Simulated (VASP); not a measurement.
# H (P6_3/mmc) in VASP: notebook, part 2 of 4

VASP 6.6.1.

## 4. Single point, PBE, collinear spin

This run uses another cell than the first one, of 61.19 Å³/atom.

INCAR

```
SYSTEM = H
PREC = Accurate ; ENCUT = 520
EDIFF = 1E-7 ; ISMEAR = 0
SIGMA = 0.05 ; LREAL = .False.
LASPH = .True. ; NELM = 150
ALGO = Normal ; ISIF = 2
LWAVE = .False. ; LCHARG = .False.
ISPIN = 2 ; MAGMOM = 1.05 1.05
LORBIT = 11 ; GGA = PE
NBANDS = 12
```

KPOINTS

```
Automatic mesh
0
Gamma
  6 6 6
  0 0 0
```

POSCAR

```
H
1.0
    5.6985316262      0.0000000000      0.0000000000
   -2.8492658131      4.9350731526      0.0000000000
    0.0000000000      0.0000000000      4.3519000000
H
2
Direct
    0.3333333333      0.6666666667      0.2500000000
    0.6666666667      0.3333333333      0.7500000000
```

Potentials or basis: VASP PAW PBE potentials, release 64 (H).

Started as:

```bash
$ cat potpaw_PBE.64/H/POTCAR > POTCAR
$ mpirun -np 1 vasp_std > vasp.out
```

OUTCAR:

```text
SYSTEM = H
   PREC = Accurate
   ENCUT = 520
   EDIFF = 1E-7
   ISMEAR = 0
   LREAL = .False.
   LASPH = .True.
   NELM = 150
   ISIF = 2
   ISPIN = 2
   LORBIT = 11
   GGA = PE

 ion  position               nearest neighbor table
   1  0.333  0.667  0.250-
   2  0.667  0.333  0.750-

  LATTYP: Found a hexagonal cell.
 ALAT       =     5.6985316262
 C/A-ratio  =     0.7636879613

  Lattice vectors:

 A1 = (   5.6985316262,   0.0000000000,   0.0000000000)
 A2 = (  -2.8492658131,   4.9350731526,   0.0000000000)
 A3 = (   0.0000000000,   0.0000000000,   4.3519000000)

Analysis of symmetry for initial positions (statically):
=====================================================================
 Subroutine PRICEL returns:
 Original cell was already a primitive cell.

 Routine SETGRP: Setting up the symmetry group for a
 hexagonal supercell.

 Subroutine GETGRP returns: Found 24 space group operations
 (whereof 12 operations were pure point group operations)
 out of a pool of 24 trial point group operations.

The static configuration has the point symmetry D_3d.
 The point group associated with its full space group is D_6h.

Analysis of symmetry for dynamics (positions and initial velocities):
=====================================================================
 Subroutine PRICEL returns:
 Original cell was already a primitive cell.

 Routine SETGRP: Setting up the symmetry group for a
 hexagonal supercell.

 Subroutine GETGRP returns: Found 24 space group operations
 (whereof 12 operations were pure point group operations)
 out of a pool of 24 trial point group operations.

The dynamic configuration has the point symmetry D_3d.
 The point group associated with its full space group is D_6h.

Analysis of structural, dynamic, and magnetic symmetry:
=====================================================================
 Subroutine PRICEL returns:
 Original cell was already a primitive cell.

 Routine SETGRP: Setting up the symmetry group for a
 hexagonal supercell.

 Subroutine GETGRP returns: Found 24 space group operations
 (whereof 12 operations were pure point group operations)
 out of a pool of 24 trial point group operations.

The overall configuration has the point symmetry D_3d.
 The point group associated with its full space group is D_6h.

 Subroutine INISYM returns: Found 24 space group operations
 (whereof 12 operations are pure point group operations),
 and found     1 'primitive' translations

----------------------------------------------------------------------------------------

                                     Primitive cell

  volume of cell :     122.3870

  direct lattice vectors                    reciprocal lattice vectors
     5.698531626  0.000000000  0.000000000     0.175483803  0.101315621  0.000000000
    -2.849265813  4.935073153  0.000000000     0.000000000  0.202631242  0.000000000
     0.000000000  0.000000000  4.351900000     0.000000000  0.000000000  0.229784692

  length of vectors
     5.698531626  5.698531626  4.351900000     0.202631242  0.202631242  0.229784692

  position of ions in fractional coordinates (direct lattice)
     0.333333333  0.666666667  0.250000000
     0.666666667  0.333333333  0.750000000

  ion indices of the primitive-cell ions
   primitive index   ion index
                 1           1
                 2           2

[... 81 lines left out ...]
   PSTRESS=    0.0 pullay stress
   NELECT =       2.0000    total number of electrons
   NUPDOWN=      -1.0000    fix difference up-down
   EMIN   =  10.00;   EMAX   =-10.00  energy-range for DOS
   EFERMI =   0.00;   METHOD = LEGACY
   ISMEAR =     0;   SIGMA  =   0.05  broadening in eV -4-tet -1-fermi 0-gaus
   EFERMI_NEDOS =   21; number of points for ismear=-14 and -15
   IALGO  =     38    algorithm
   IMIX   =      4    mixing-type and parameters
     AMIX     =   0.40;   BMIX     =  1.00
     AMIX_MAG =   1.60;   BMIX_MAG =  1.00
  volume/ion in A,a.u.               =      61.19       412.95
  Fermi-wavevector in a.u.,A,eV,Ry     =   0.415438  0.785064  2.348214  0.172589
  Thomas-Fermi vector in A             =   1.374381
   LORBIT       =     11    0 simple, 1 ext, 2 COOP (PROOUT), +10 PAW based schemes
   GGA     = PE    functional components
   LHFCALC =     F    Hartree Fock is set to
   AEXX    =    0.0000 exact exchange contribution
   IVDW    =     0    specifies the selected vdW correction
   LEPSILON=     F    determine dielectric tensor
   LRPA    =     F    only Hartree local field effects (RPA)
 spin polarized calculation
 Gauss-broadening in eV      SIGMA  =   0.05
  energy-cutoff  :      520.00
  volume of cell :      122.39
 maximum number of plane-waves:      3341
   NGX = 21   NGY = 21   NGZ = 17

 number of electron       1.9999998 magnetization       1.9999998

 Free energy of the ion-electron system (eV)
  ---------------------------------------------------
  ext. energy  EPLUGINS =         0.00000000
  ---------------------------------------------------
  free energy    TOTEN  =        -2.24062768 eV

  energy without entropy =       -2.24062768  energy(sigma->0) =       -2.24062768

 E-fermi :  -6.5907     XC(G=0):   0.2415

 val. band max:       -6.8534436598   @ k =   0.0000   0.0000   0.0000
 cond. band min:      -0.0463578582   @ k =   0.3333   0.3333   0.0000
 fundamental gap:      6.8070858015
 Fermi energy:        -6.5906577845

 spin component 1

 k-point     1 :       0.0000    0.0000    0.0000
  band No.  band energies     occupation
      1      -7.6741      1.00000
      2      -6.8534      1.00000
      3       0.7702      0.00000
      4       2.7507      0.00000
      5       2.7507      0.00000
      6       3.6703      0.00000
      7       3.6703      0.00000
      8       4.4098      0.00000
      9       5.2785      0.00000
     10       6.1784      0.00000
     11       8.4056      0.00000
     12      10.1286      0.00000
[... 333 lines left out ...]
      1      -7.1130      1.00000
      2      -7.1130      1.00000
      3       0.8989      0.00000
      4       0.8989      0.00000
      5       3.2345      0.00000
      6       3.2345      0.00000
      7       3.7164      0.00000
      8       3.7164      0.00000
      9       6.1069      0.00000
     10       6.1069      0.00000
     11       8.1341      0.00000
     12       8.1341      0.00000

 [... further k-points ...]

 spin component 2

 k-point     1 :       0.0000    0.0000    0.0000
  band No.  band energies     occupation
      1       2.4108      0.00000
      2       7.7277      0.00000
      3       7.7278      0.00000
      4       8.9605      0.00000
      5       9.5081      0.00000
      6       9.5081      0.00000
      7       9.6448      0.00000
      8      10.2948      0.00000
      9      12.2433      0.00000
     10      15.6067      0.00000
     11      15.7724      0.00000
     12      15.7734      0.00000
[... 333 lines left out ...]
      1       4.8450      0.00000
      2       4.8450      0.00000
      3       7.4032      0.00000
      4       7.4032      0.00000
      5       9.0119      0.00000
      6       9.0119      0.00000
      7      10.6675      0.00000
      8      10.6675      0.00000
      9      13.5443      0.00000
     10      13.5443      0.00000
     11      13.9528      0.00000
     12      13.9528      0.00000

 [... further k-points ...]
[... 5 lines left out ...]
  --------------------------------------------------------------------------------------
  -------------------------------------------------------------------------------------
  Total       -0.0032445     -0.0032445      0.0015323      0.0000000     -0.0000000      0.0000000
  in kB       -0.0424746     -0.0424746      0.0200598      0.0000000     -0.0000000      0.0000000
  external PRESSURE =      -0.0216298 kB  Pullay stress =       0.0000000 kB

 VOLUME and BASIS-vectors are now :
 -----------------------------------------------------------------------------
  energy-cutoff  :      520.00
  volume of cell :      122.39
      direct lattice vectors                 reciprocal lattice vectors
     5.698531626  0.000000000  0.000000000     0.175483803  0.101315621  0.000000000
    -2.849265813  4.935073153  0.000000000     0.000000000  0.202631242  0.000000000
     0.000000000  0.000000000  4.351900000     0.000000000  0.000000000  0.229784692

 POSITION                                       TOTAL-FORCE (eV/Angst)
 -----------------------------------------------------------------------------------
     -0.00000      3.29005      1.08797        -0.000000      0.000000      0.000000
      2.84927      1.64502      3.26392         0.000000     -0.000000      0.000000
 -----------------------------------------------------------------------------------
    total drift:                                0.000000     -0.000000      0.000000

  FREE ENERGIE OF THE ION-ELECTRON SYSTEM (eV)
  ---------------------------------------------------
  free  energy   TOTEN  =        -2.2406276752 eV

  energy  without entropy=       -2.2406276752  energy(sigma->0) =       -2.24062768

 total charge

# of ion       s       p       d       tot
------------------------------------------
    1        0.380   0.000   0.000   0.380
    2        0.380   0.000   0.000   0.380
--------------------------------------------------
tot          0.760   0.000   0.000   0.760

 magnetization (x)

# of ion       s       p       d       tot
------------------------------------------
    1        0.380   0.000   0.000   0.380
    2        0.380   0.000   0.000   0.380
--------------------------------------------------
tot          0.760   0.000   0.000   0.760
```

OSZICAR:

```text
N       E                     dE             d eps       ncg     rms          rms(c)
DAV:   1     0.384925352694E+01    0.38493E+01   -0.54797E+02  1344   0.104E+02
DAV:   2    -0.304906990199E+00   -0.41542E+01   -0.40432E+01  1644   0.185E+01
DAV:   3    -0.562774765647E+00   -0.25787E+00   -0.25759E+00  1764   0.437E+00
[... 14 lines left out ...]
DAV:  18    -0.224061236746E+01   -0.92170E-05   -0.39279E-10  1532   0.893E-05    0.835E-06
DAV:  19    -0.224062229547E+01   -0.99280E-05   -0.35131E-10  1388   0.931E-05    0.635E-06
DAV:  20    -0.224062689596E+01   -0.46005E-05   -0.10614E-10  1384   0.519E-05    0.556E-07
DAV:  21    -0.224062758284E+01   -0.68688E-06   -0.60336E-12  1068   0.107E-05    0.521E-07
DAV:  22    -0.224062767519E+01   -0.92349E-07   -0.35975E-13  1108   0.361E-06
   1 F= -.22406277E+01 E0= -.22406277E+01  d E =-.674389E-16  mag=     2.0000
```

It took 64 s on 1 thread of AMD EPYC 9755, shared host; peak memory 0.24 GiB.

Results:

| Property | Result |
| --- | --- |
| Free energy | -2.2406 eV |
| Pressure | 0.0 GPa |
| Band gap on the k mesh | 6.81 eV (least direct gap 7.19 eV) |
| Net moment | 2.00 μB per cell |
| Site moments | H +0.38 μB |
| Valence electrons inside the program's atomic spheres | H 0.38 |

Caveat: the nearest neighbours stand farther apart than a usual bond. A k mesh can miss the band edges.

(Part 2 of 4 ends here.)
